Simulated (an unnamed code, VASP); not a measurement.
MgAuI3: VASP beside the unnamed code

File INCAR:

```
ALGO = Normal
EDIFF = 1E-6
EDIFFG = -0.04
ENCUT = 600
GGA = PE
IBRION = 2
ISIF = 3
ISMEAR = 0
LASPH = True
LCHARG = False
LREAL = False
LWAVE = False
NELM = 100
NSW = 90
PREC = Accurate
SIGMA = 0.1
```

KPOINTS

```
k-points
0
Gamma
  4 4 4
```

POSCAR

```
MgAuI3
1.0
    5.3037276200      0.0000000000      0.0000000000
    0.0000000000      5.3037276200      0.0000000000
    0.0000000000      0.0000000000      5.3037276200
Mg Au I
1 1 3
Direct
    0.5000000000      0.5000000000      0.5000000000
    0.0000000000      0.0000000000      0.0000000000
    0.5000000000      0.0000000000      0.0000000000
    0.0000000000      0.5000000000      0.0000000000
    0.0000000000      0.0000000000      0.5000000000
```

Input for the unnamed code:

```yaml
crystal:
  lattice:
    - [5.30372762, 0.0, 0.0]
    - [0.0, 5.30372762, 0.0]
    - [0.0, 0.0, 5.30372762]
  atoms:
    - { symbol: Mg, position: [0.5, 0.5, 0.5] }
    - { symbol: Au, position: [0.0, 0.0, 0.0] }
    - { symbol: I, position: [0.5, 0.0, 0.0] }
    - { symbol: I, position: [0.0, 0.5, 0.0] }
    - { symbol: I, position: [0.0, 0.0, 0.5] }
basis:
  ecutwfc: 420
kpoints:
  mp_grid: { grid: [4, 4, 4] }
hamiltonian:
  xc: pbe
scf:
  occupations: { method: gaussian, width: 0.1 }
  lower_state_search: "off"
output:
  forces: true
  stress: true
  eigenvalues: true
relax:
  adjacent_minimum: "off"
  f_tol: 0.04
  max_steps: 70
  cell: { stress_tol: 0.4 }
```

Alike in both runs: task relaxation of cell and atoms; functional PBE; k mesh 4 × 4 × 4; occupations gaussian, width 0.1 eV; no spin polarisation.

|  | VASP | unnamed code |
| --- | --- | --- |
| version | VASP 6.6.1 | unnamed code |
| potentials or method | VASP PAW PBE potentials, release 64 (Mg, Au, I) | scalar-relativistic, plane waves, PAW |
| plane-wave cutoff (eV) | 600 | 420 |
| valence electrons in the cell | 34 | 80 |

```csv
,VASP,unnamed code,unnamed code less VASP
"gap on the k mesh at the Fermi level, each at its own relaxed structure (eV)",none,none,-
relaxed volume (Å³/atom),36.70,36.76,+0.065
relaxed length of the cell vector where the two differ most in proportion (Å),5.683,5.686,+0.0034
```

A gap of «none» marks a metal or a gap that the smearing closes. VASP's potentials hold 34 valence electrons a cell and the unnamed code's 80, so a difference there can come from the potentials and not from the codes.

Neither program's run includes spin-orbit coupling. Noted on VASP's run: the volume moved by over 15 %.

Time and hardware:

|  | VASP | unnamed code |
| --- | --- | --- |
| wall time | not given | 33 s |
| run on | 1 core | 1 thread |
| processor | Intel Xeon 6975P-C (Granite Rapids) | Arm Neoverse V1 |
| launch command | `mpirun -np 1 vasp_std > vasp.out` | `dft run input.yaml --threads 1 --pin off --max-ram 2048MiB --backend cpu --events-out ev --progress --plain --runs-dir out` |

Each time is that of a single run on a shared host, so it is rough. The unnamed code's time covers its whole relaxation, of 5 steps. The unnamed code was a development build. These times show the scale of the cost.
